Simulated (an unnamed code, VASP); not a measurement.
One calculation of CoBr4, two programs

```
Co Br
1.0
     5.74263    0.00000    0.00000
     0.00000    5.74263    0.00000
     0.00000    0.00000    5.74263
Co Br
1 4
Direct
  0.00000 0.00000 0.00000
  0.22948 0.77052 0.77052
  0.77052 0.22948 0.77052
  0.77052 0.77052 0.22948
  0.22948 0.22948 0.22948
```

Change from the starting cell: species swapped into the SnI4 type (P-43m, No. 215).

Alike in both runs: functional PBE; k mesh 4 × 4 × 4; occupations gaussian, width 0.1 eV; collinear spin.

The unnamed code relaxed the structure, and its values are those at the end. VASP's run is a single point on that final structure, the one shown.

```csv
,VASP,unnamed code
version,VASP 6.6.1,unnamed code
potentials or method,"VASP PAW PBE potentials, release 64 (Co, Br)","scalar-relativistic, plane waves, PAW"
plane-wave cutoff (eV),520,420
valence electrons in the cell,37,45
```

|  | VASP | unnamed code | unnamed code less VASP |
| --- | --- | --- | --- |
| gap on the k mesh at the Fermi level (eV) | 0.04 | 0.06 | +0.020 |
| least direct gap on the mesh (eV) | 0.04 | 0.06 | +0.020 |
| pressure (GPa) | 0.2 | 0.2 | +0.04 |
| rms of the force components (eV/Å) | 0.013 | 0.011 | -0.0018 |
| net moment per atom (μB) | 0.99 | 0.99 | +0.002 |
| size of the moment on the site where the two differ most (μB) | 0.40 | 0.31 | -0.088 |

Site moments also hang on the region over which each program counts them. VASP's potentials hold 37 valence electrons a cell and the unnamed code's 45, so a difference there can come from the potentials and not from the codes.

How long it took:

- unnamed code: 20 s of wall time on 1 thread of an AMD EPYC 9R45 (Zen 5), started by `dft run input.yaml --threads 1 --pin off --max-ram 2560MiB --backend cpu --events-out ev --progress --plain --runs-dir out`.

Each run was timed once on a host shared with other jobs, which can slow it. The unnamed code's time covers its whole relaxation, of 3 steps. The unnamed code was a development build. These times show the scale of the cost.
